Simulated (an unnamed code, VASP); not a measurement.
**Fe3Co: VASP beside the unnamed code**

File INCAR:

```
  PREC = Accurate
  ENCUT = 600
  EDIFF = 1E-6
  ISMEAR = 0
  SIGMA = 0.01
  LREAL = False
  LASPH = True
  NELM = 200
  ALGO = Normal
  ISIF = 2
  LWAVE = False
  LCHARG = False
  ISPIN = 2
  MAGMOM = 2.6 2.87 2.87 1.99
  LORBIT = 11
  LMAXMIX = 4
  GGA = PS
  NBANDS = 28
  GGA_COMPAT = False
```

Contents of KPOINTS:

```
Automatic mesh
0
Gamma
  10 10 14
```

The input POSCAR:

```
Fe3Co
1.0
    4.0235794450      0.0000000000      0.0000000000
    0.0000000000      4.0235794450      0.0000000000
    0.0000000000      0.0000000000      2.8277051700
Fe Co
3 1
Direct
    0.5000000000      0.5000000000      0.0000000000
    0.5000000000      0.0000000000      0.5000000000
    0.0000000000      0.5000000000      0.5000000000
    0.0000000000      0.0000000000      0.0000000000
```

Input for the unnamed code:

```yaml
crystal:
  lattice:
    - [4.023579445, 0.0, 0.0]
    - [0.0, 4.023579445, 0.0]
    - [0.0, 0.0, 2.82770517]
  atoms:
    - { symbol: Fe, position: [0.5, 0.5, 0.0], spin: 2.6 }
    - { symbol: Fe, position: [0.5, 0.0, 0.5], spin: 2.87 }
    - { symbol: Fe, position: [0.0, 0.5, 0.5], spin: 2.87 }
    - { symbol: Co, position: [0.0, 0.0, 0.0], spin: 1.99 }
basis:
  ecutwfc: 420
kpoints:
  mp_grid: { grid: [10, 10, 14] }
hamiltonian:
  xc: pbesol
scf:
  occupations: { method: gaussian, width: 0.01 }
output:
  forces: true
  stress: true
  eigenvalues: true
  populations: true
magnetization:
  spin_polarized: true
```

Alike in both runs: task single point; functional PBEsol; k mesh 10 × 10 × 14; occupations gaussian, width 0.01 eV; collinear spin.

|  | VASP | unnamed code |
| --- | --- | --- |
| version | VASP 6.6.1 | unnamed code |
| potentials or method | VASP PAW PBE potentials, release 64 (Fe, Co) | scalar-relativistic, plane waves, PAW |
| plane-wave cutoff (eV) | 600 | 420 |
| valence electrons in the cell | 33 | 65 |

The unnamed code gave:

- gap on the k mesh at the Fermi level (eV): none
- pressure (GPa): -7.7
- traceless stress, the component that is largest in VASP (GPa): 0.07
- net moment per atom (μB): 2.31
- size of the moment on the site where the two differ most (μB): 1.81

Task: What did VASP give for the same quantities?

Result: gap on the k mesh at the Fermi level (eV): none; pressure (GPa): -7.9; traceless stress, the component that is largest in VASP (GPa): 0.04; net moment per atom (μB): 2.32; size of the moment on the site where the two differ most (μB): 1.73.

VASP's potentials were made for PBE, not for PBEsol. Site moments also hang on the region over which each program counts them. A gap of «none» marks a metal or a gap that the smearing closes. The functional is the same, so the differences come from potentials, cutoffs and numerics. VASP's potentials hold 33 valence electrons a cell and the unnamed code's 65, so a difference there can come from the potentials and not from the codes.

How long it took:

- unnamed code: 70 s of wall time on 1 thread of a virtual AMD Turin (Zen 5), started by `dft run input.yaml --threads 1 --pin off --max-ram 2560MiB --backend cpu --events-out ev --progress --plain --runs-dir out`.

Each run was timed once on a shared host, so it is rough. A time includes anything else that the run computed. The unnamed code was a development build.
